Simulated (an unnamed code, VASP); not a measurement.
## In2SiS: VASP beside the unnamed code

```
CELL_PARAMETERS angstrom
4.43135 0.00000 0.00000
-2.21568 3.83766 0.00000
0.00000 0.00000 6.48501
ATOMIC_POSITIONS crystal
In 0.33333 0.66667 0.00000
In 0.00000 0.00000 0.00000
Si 0.00000 0.00000 0.50000
S 0.66667 0.33333 0.50000
```

Alike in both runs: task relaxation of cell and atoms; functional PBE; k mesh 6 × 6 × 4; occupations gaussian, width 0.1 eV; no spin polarisation.

|  | VASP | unnamed code |
| --- | --- | --- |
| version | VASP 6.6.1 | unnamed code |
| potentials or method | VASP PAW PBE potentials, release 64 (In_d, Si, S) | scalar-relativistic, plane waves, PAW |
| plane-wave cutoff (eV) | 600 | 420 |
| valence electrons in the cell | 36 | 36 |

|  | VASP | unnamed code | unnamed code less VASP |
| --- | --- | --- | --- |
| gap on the k mesh at the Fermi level, each at its own relaxed structure (eV) | none | none | - |
| relaxed volume (Å³/atom) | 27.31 | 27.42 | +0.110 |
| relaxed length of the cell vector where the two differ most in proportion (Å) | 4.728 | 4.734 | +0.0066 |

A gap of «none» marks a metal or a gap that the smearing closes.

Run times:

|  | VASP | unnamed code |
| --- | --- | --- |
| wall time | not given | 29 s |
| run on | 1 core | 1 thread |
| processor | Intel Xeon 6975P-C (Granite Rapids) | Arm Neoverse V2 |
| launch command | `mpirun -np 1 vasp_std > vasp.out` | `dft run input.yaml --threads 1 --pin off --max-ram 2560MiB --backend cpu --events-out ev --progress --plain --runs-dir out` |

Each time is that of a single run on a host shared with other jobs, which can slow it. The unnamed code's time covers its whole relaxation, of 6 steps. The unnamed code was a development build.
